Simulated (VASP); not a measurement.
# LiTaO3 (R3c) in VASP: relaxation of cell and atoms with r2SCAN

Aim: the relaxation of cell and atoms of LiTaO3 with r2SCAN.

All numbers are computed with VASP 6.6.1; they aren't measurements. Logs are shortened: lines on timing, memory, paths and dates and some standing lists are left out, and cuts for length are marked.

### Step 1. The cell of the first run

The structure is trigonal, space group R3c (No. 161). Conventional cell: a = 5.154 Å, b = 5.154 Å, c = 13.783 Å, α = 90.00°, β = 90.00°, γ = 120.00°. Li (site symmetry 3) has 6 O at 2.04 to 2.31 Å within 2.7 Å. Ta (site symmetry 3) has 6 O at 1.91 to 2.07 Å within 2.5 Å. Within 2.5 Å of O (site symmetry 1) lie 2 Ta at 1.91 to 2.07 Å and 2 Li at 2.04 to 2.31 Å.

### Step 2. Relaxation of cell and atoms, r2SCAN

The input, POSCAR:

```
LiTaO3
1.0
    2.5770000000      1.4878316437      4.5943333333
   -2.5770000000      1.4878316437      4.5943333333
    0.0000000000     -2.9756632874      4.5943333333
Li Ta O
2 2 6
Direct
    0.2808000000      0.2808000000      0.2808000000
    0.7808000000      0.7808000000      0.7808000000
    0.0009000000      0.0009000000      0.0009000000
    0.5009000000      0.5009000000      0.5009000000
    0.1192700000      0.3637000000      0.7264300000
    0.7264300000      0.1192700000      0.3637000000
    0.3637000000      0.7264300000      0.1192700000
    0.2264300000      0.8637000000      0.6192700000
    0.8637000000      0.6192700000      0.2264300000
    0.6192700000      0.2264300000      0.8637000000
```

The input, INCAR.step1:

```
PREC = Accurate ; ENCUT = 830
ISMEAR = 0 ; SIGMA = 0.02
LREAL = F ; LASPH = T
NELM = 120 ; GGA = PE
ALGO = Normal ; EDIFF = 1E-5
LWAVE = T ; LCHARG = F
GGA_COMPAT = F ; IBRION = 2
ISIF = 3 ; EDIFFG = -0.005
NELMIN = 4 ; NSW = 100
KPAR = 4
```

The input, INCAR.step2:

```
PREC = Accurate ; ENCUT = 830
EDIFF = 1E-7 ; ISMEAR = 0
SIGMA = 0.02 ; LREAL = F
LASPH = T ; NELM = 120
ALGO = Normal ; ISIF = 3
LWAVE = F ; LCHARG = F
METAGGA = R2SCAN ; LMIXTAU = T
IBRION = 2 ; NSW = 90
EDIFFG = -0.02 ; ISTART = 1
GGA_COMPAT = F ; NELMIN = 4
KPAR = 4
```

The input, KPOINTS:

```
Automatic mesh
0
Gamma
  6 6 6
```

Potentials or basis: VASP PAW PBE potentials, release 64 (Li_sv, Ta_pv, O).

On the command line:

```
$ cat potpaw_PBE.64/Li_sv/POTCAR potpaw_PBE.64/Ta_pv/POTCAR potpaw_PBE.64/O/POTCAR > POTCAR
$ cp INCAR.step1 INCAR
$ mpirun -np 4 vasp_std > vasp.out
$ cp INCAR.step2 INCAR
$ mpirun -np 4 vasp_std > vasp.out
```

OUTCAR:

```text
PREC = Accurate
   ENCUT = 830
   EDIFF = 1E-7
   ISMEAR = 0
   LREAL = F
   LASPH = T
   NELM = 120
   ISIF = 3
   METAGGA = R2SCAN
   IBRION = 2
   NSW = 90
   EDIFFG = -0.02
   ISTART = 1
   NELMIN = 4

 ion  position               nearest neighbor table
   1  0.281  0.281  0.281-   8 2.04  10 2.04   9 2.04   4 3.03   3 3.07   3 3.07   3 3.07
   2  0.781  0.781  0.781-   7 2.04   6 2.04   5 2.04   3 3.03   4 3.07   4 3.07   4 3.07
   3  0.001  0.001  0.001-   5 1.91   6 1.91   7 1.91   9 2.07   8 2.07  10 2.07   2 3.03   1 3.07
                             1 3.07   1 3.07
   4  0.501  0.501  0.501-   9 1.91  10 1.91   8 1.91   5 2.07   7 2.07   6 2.07   1 3.03   2 3.07
                             2 3.07   2 3.07
   5  0.119  0.364  0.726-   3 1.91   2 2.04   4 2.07
   6  0.726  0.119  0.364-   3 1.91   2 2.04   4 2.07
   7  0.364  0.726  0.119-   3 1.91   2 2.04   4 2.07
   8  0.226  0.864  0.619-   4 1.91   1 2.04   3 2.07
   9  0.864  0.619  0.226-   4 1.91   1 2.04   3 2.07
  10  0.619  0.226  0.864-   4 1.91   1 2.04   3 2.07

  LATTYP: Found a trigonal (rhomboedric) cell.
 ALAT       =     5.4737985693
 COS(alpha) =     0.5567168643

  Lattice vectors:

 A1 = (   2.5770000000,   1.4878316437,   4.5943333333)
 A2 = (  -2.5770000000,   1.4878316437,   4.5943333333)
 A3 = (   0.0000000000,  -2.9756632874,   4.5943333333)

Analysis of symmetry for initial positions (statically):
=====================================================================
 Subroutine PRICEL returns:
 Original cell was already a primitive cell.

 Routine SETGRP: Setting up the symmetry group for a
 trigonal (rhombohedral) supercell.

 Subroutine GETGRP returns: Found  6 space group operations
 (whereof  3 operations were pure point group operations)
 out of a pool of 12 trial point group operations.

The static configuration has the point symmetry C_3 .
 The point group associated with its full space group is C_3v.

Analysis of symmetry for dynamics (positions and initial velocities):
=====================================================================
 Subroutine PRICEL returns:
 Original cell was already a primitive cell.

 Routine SETGRP: Setting up the symmetry group for a
 trigonal (rhombohedral) supercell.

 Subroutine GETGRP returns: Found  6 space group operations
 (whereof  3 operations were pure point group operations)
 out of a pool of 12 trial point group operations.

The dynamic configuration has the point symmetry C_3 .
 The point group associated with its full space group is C_3v.

 Subroutine INISYM returns: Found  6 space group operations
 (whereof  3 operations are pure point group operations),
 and found     1 'primitive' translations

----------------------------------------------------------------------------------------

                                     Primitive cell

  volume of cell :     105.6920

  direct lattice vectors                    reciprocal lattice vectors
     2.577000000  1.487831644  4.594333333     0.194024059  0.112019843  0.072553145
    -2.577000000  1.487831644  4.594333333    -0.194024059  0.112019843  0.072553145
     0.000000000 -2.975663287  4.594333333     0.000000000 -0.224039685  0.072553145

  length of vectors
     5.473798569  5.473798569  5.473798569     0.235494670  0.235494670  0.235494670

  position of ions in fractional coordinates (direct lattice)
     0.280800000  0.280800000  0.280800000
     0.780800000  0.780800000  0.780800000
     0.000900000  0.000900000  0.000900000
     0.500900000  0.500900000  0.500900000
     0.119270000  0.363700000  0.726430000
     0.726430000  0.119270000  0.363700000
     0.363700000  0.726430000  0.119270000
     0.226430000  0.863700000  0.619270000
     0.863700000  0.619270000  0.226430000
     0.619270000  0.226430000  0.863700000

  ion indices of the primitive-cell ions
   primitive index   ion index
                 1           1
                 2           2
                 3           3
                 4           4
                 5           5
                 6           6
                 7           7
                 8           8
                 9           9
                10          10

----------------------------------------------------------------------------------------

 KPOINTS: Automatic mesh

Automatic generation of k-mesh.
 Grid dimensions read from file:
 generate k-points for:    6    6    6

 Generating k-lattice:

  Cartesian coordinates                     Fractional coordinates (reciprocal lattice)
     0.032337343  0.018669974  0.012092191     0.166666667  0.000000000 -0.000000000
    -0.032337343  0.018669974  0.012092191     0.000000000  0.166666667 -0.000000000
     0.000000000 -0.037339948  0.012092191    -0.000000000 -0.000000000  0.166666667

  Length of vectors
     0.039249112  0.039249112  0.039249112

  Shift w.r.t. Gamma in fractional coordinates (k-lattice)
     0.000000000  0.000000000  0.000000000

 Subroutine IBZKPT returns following result:
 ===========================================

 Found     32 irreducible k-points:

 Following reciprocal coordinates:
            Coordinates               Weight
  0.000000  0.000000  0.000000      1.000000
  0.166667  0.000000 -0.000000      6.000000
  0.333333  0.000000 -0.000000      6.000000
  0.500000  0.000000  0.000000      3.000000
  0.166667  0.166667 -0.000000      6.000000
  0.333333  0.166667  0.000000     12.000000
[... 16 lines left out ...]
  0.500000  0.500000  0.166667      6.000000
 -0.333333  0.500000  0.166667     12.000000
 [... further k-points ...]
   k-points           NKPTS =     32   k-points in BZ     NKDIM =     32   number of bands    NBANDS=     38
   number of dos      NEDOS =    301   number of ions     NIONS =     10
   total plane-waves  NPLWV = 157464
   dimension x,y,z NGX =    54 NGY =   54 NGZ =   54
   dimension x,y,z NGXF=   108 NGYF=  108 NGZF=  108
   ions per type =               2   2   6
   NGX,Y,Z   is equivalent  to a cutoff of  16.40, 16.40, 16.40 a.u.
   NGXF,Y,Z  is equivalent  to a cutoff of  32.80, 32.80, 32.80 a.u.
 SYSTEM =  unknown system
   PREC   = accura    normal or accurate (medium, high low for compatibility)
   ISTART =      1    job   : 0-new  1-cont  2-samecut
   ICHARG =      0    charge: 1-file 2-atom 10-const
   ISPIN  =      1    spin polarized calculation?
   LNONCOLLINEAR =      F non collinear calculations
   LSORBIT =      F    spin-orbit coupling
   LASPH  =      T    aspherical Exc in radial PAW
   ENCUT  =  830.0 eV  61.00 Ry    7.81 a.u.  12.86 12.86 12.86*2*pi/ulx,y,z
   NELM   =    120;   NELMIN=  4; NELMDL=  0     # of ELM steps
   EDIFF  = 0.1E-06   stopping-criterion for ELM
   LREAL  =      F    real-space projection
   EDIFFG = -.2E-01   stopping-criterion for IOM
   NSW    =     90    number of steps for IOM
   IBRION =      2    ionic relax: 0-MD 1-quasi-New 2-CG
   NFREE  =      1    steps in history (QN), initial steepest desc. (CG)
   ISIF   =      3    stress and relaxation
   ISYM   =      2    0-nonsym 1-usesym 2-fastsym
   POTIM  = 0.5000    time-step for ionic-motion
   TEBEG  =    0.0;   TEEND  =   0.0 temperature during run
   PSTRESS=    0.0 pullay stress
   NELECT =      64.0000    total number of electrons
   NUPDOWN=      -1.0000    fix difference up-down
   EMIN   =  10.00;   EMAX   =-10.00  energy-range for DOS
   EFERMI =   0.00;   METHOD = LEGACY
   ISMEAR =     0;   SIGMA  =   0.02  broadening in eV -4-tet -1-fermi 0-gaus
   EFERMI_NEDOS =   21; number of points for ismear=-14 and -15
   IALGO  =     38    algorithm
   IMIX   =      4    mixing-type and parameters
     AMIX     =   0.40;   BMIX     =  1.00
     AMIX_MAG =   1.60;   BMIX_MAG =  1.00
  volume/ion in A,a.u.               =      10.57        71.32
  Fermi-wavevector in a.u.,A,eV,Ry     =   1.385014  2.617297 26.099564  1.918264
  Thomas-Fermi vector in A             =   2.509464
   LORBIT       =      0    0 simple, 1 ext, 2 COOP (PROOUT), +10 PAW based schemes
   METAGGA = R2SCAN    functional components
   LHFCALC =     F    Hartree Fock is set to
   AEXX    =    0.0000 exact exchange contribution
   IVDW    =     0    specifies the selected vdW correction
   LEPSILON=     F    determine dielectric tensor
   LRPA    =     F    only Hartree local field effects (RPA)
 conjugate gradient relaxation of ions
 non-spin polarized calculation
 Gauss-broadening in eV      SIGMA  =   0.02
  energy-cutoff  :      830.00
  volume of cell :      105.69
 maximum number of plane-waves:      5763
 NGX is ok and might be reduce to    54
   NGX = 25   NGY = 25   NGZ = 25

--------------------------------------- Ionic step        1  -------------------------------------------

 number of electron      63.9999999 magnetization

 Free energy of the ion-electron system (eV)
  ---------------------------------------------------
  ext. energy  EPLUGINS =         0.00000000
  ---------------------------------------------------
  free energy    TOTEN  =      -167.40979384 eV

  energy without entropy =     -167.40979384  energy(sigma->0) =     -167.40979384

------------------------ aborting loop because EDIFF is reached ----------------------------------------

  FORCE on cell =-STRESS in cart. coord.  units (eV):
  Direction    XX          YY          ZZ          XY          YZ          ZX
  --------------------------------------------------------------------------------------
  -------------------------------------------------------------------------------------
  Total        0.6157914      0.6157914      0.6760992     -0.0000000      0.0000000      0.0000000
  in kB        9.3347409      9.3347409     10.2489428     -0.0000000      0.0000000      0.0000000
  external PRESSURE =       9.6394748 kB  Pullay stress =       0.0000000 kB
[... 113 lines left out ...]
  FREE ENERGIE OF THE ION-ELECTRON SYSTEM (eV)
  ---------------------------------------------------
  free  energy   TOTEN  =      -167.4132042216 eV

  energy  without entropy=     -167.4132042216  energy(sigma->0) =     -167.41320422

[... ionic steps 4 to 9 ...]

--------------------------------------- Ionic step       10  -------------------------------------------

 number of electron      63.9999997 magnetization

------------------------ aborting loop because EDIFF is reached ----------------------------------------
[... 83 lines left out ...]
--------------------------------------- Ionic step       12  -------------------------------------------

 number of electron      63.9999997 magnetization

 Free energy of the ion-electron system (eV)
  ---------------------------------------------------
  ext. energy  EPLUGINS =         0.00000000
  ---------------------------------------------------
  free energy    TOTEN  =      -167.41898891 eV

  energy without entropy =     -167.41898891  energy(sigma->0) =     -167.41898891

 E-fermi :   1.5531     XC(G=0): -11.5807

 val. band max:        1.3656413971   @ k =   0.1667   0.1667   0.1667
 cond. band min:       5.6480904100   @ k =   0.0000   0.0000   0.0000
 fundamental gap:      4.2824490129
 Fermi energy:         1.5531207680

 k-point     1 :       0.0000    0.0000    0.0000
  band No.  band energies     occupation
      1     -42.5080      2.00000
      2     -42.5052      2.00000
      3     -33.4426      2.00000
      4     -33.4426      2.00000
      5     -33.4156      2.00000
      6     -33.3182      2.00000
[... 973 lines left out ...]
     37       7.7222      0.00000
     38       7.9741      0.00000

 [... further k-points ...]

------------------------ aborting loop because EDIFF is reached ----------------------------------------

  FORCE on cell =-STRESS in cart. coord.  units (eV):
  Direction    XX          YY          ZZ          XY          YZ          ZX
  --------------------------------------------------------------------------------------
  -------------------------------------------------------------------------------------
  Total        0.0752422      0.0752422      0.0508587      0.0000000      0.0000000     -0.0000000
  in kB        1.1445302      1.1445302      0.7736258      0.0000000      0.0000000     -0.0000000
  external PRESSURE =       1.0208954 kB  Pullay stress =       0.0000000 kB
[... 25 lines left out ...]
  FREE ENERGIE OF THE ION-ELECTRON SYSTEM (eV)
  ---------------------------------------------------
  free  energy   TOTEN  =      -167.4189889116 eV

  energy  without entropy=     -167.4189889116  energy(sigma->0) =     -167.41898891

 reached required accuracy - stopping structural energy minimisation
```

It took 45 min on 4 MPI ranks of Intel Xeon 6975P-C (Granite Rapids), shared host; peak memory 0.63 GiB.

What came out:

- Free energy: -167.4190 eV
- Relaxed volume: 10.53 Å³/atom
- Relaxed cell: a = 5.477 Å, b = 5.477 Å, c = 5.477 Å, α = 55.97°, β = 55.97°, γ = 55.97°
- Space group after relaxing (to 0.1 Å): R3c (No. 161)
- Energy gained by relaxing: 0.9 meV/atom
- Ionic steps: 12
- Pressure after relaxing: 0.1 GPa
- Largest force after relaxing: 0.018 eV/Å
- Band gap on the k mesh: 4.28 eV (least direct gap 4.31 eV)

Forces in eV/Å, atoms in the order of the input:
```
Li   0.000  0.000  0.018
Li   0.000  0.000  0.018
Ta   0.000  0.000 -0.007
Ta   0.000  0.000 -0.007
O   -0.005  0.014 -0.004
O   -0.010 -0.011 -0.004
O    0.014 -0.003 -0.004
O   -0.014 -0.003 -0.004
O    0.005  0.014 -0.004
O    0.010 -0.011 -0.004
```

The path:
```csv
step,energy change (eV),largest force (eV/Å),pressure (GPa),volume (Å³)
1,0.0000,0.1690,0.96,105.69
2,0.0011,0.1136,-2.10,106.67
3,-0.0034,0.0708,-0.49,106.14
4,-0.0060,0.0583,-0.25,105.88
5,-0.0074,0.0484,-0.03,105.64
6,-0.0071,0.1120,0.42,105.15
7,-0.0078,0.0583,0.14,105.44
8,-0.0087,0.0422,-0.09,105.48
9,-0.0088,0.0354,-0.17,105.49
10,-0.0090,0.0335,0.29,105.28
11,-0.0090,0.0270,0.16,105.34
12,-0.0092,0.0178,0.10,105.33
```

Final structure:
```
Li Ta O
1.0
     2.56998    1.48378    4.60355
    -2.56998    1.48378    4.60355
     0.00000   -2.96756    4.60355
Li Ta O
2 2 6
Direct
  0.28211 0.28211 0.28211
  0.78211 0.78211 0.78211
  0.00006 0.00006 0.00006
  0.50007 0.50007 0.50007
  0.11577 0.36695 0.72620
  0.72620 0.11577 0.36695
  0.36695 0.72621 0.11577
  0.22620 0.86695 0.61577
  0.86695 0.61577 0.22620
  0.61577 0.22620 0.86695
```

Caveat: the PAW data sets were made with another functional, which shifts forces and pressure a little; spin-orbit coupling is left out, which moves the levels of the heavy elements. A k mesh can miss the band edges.
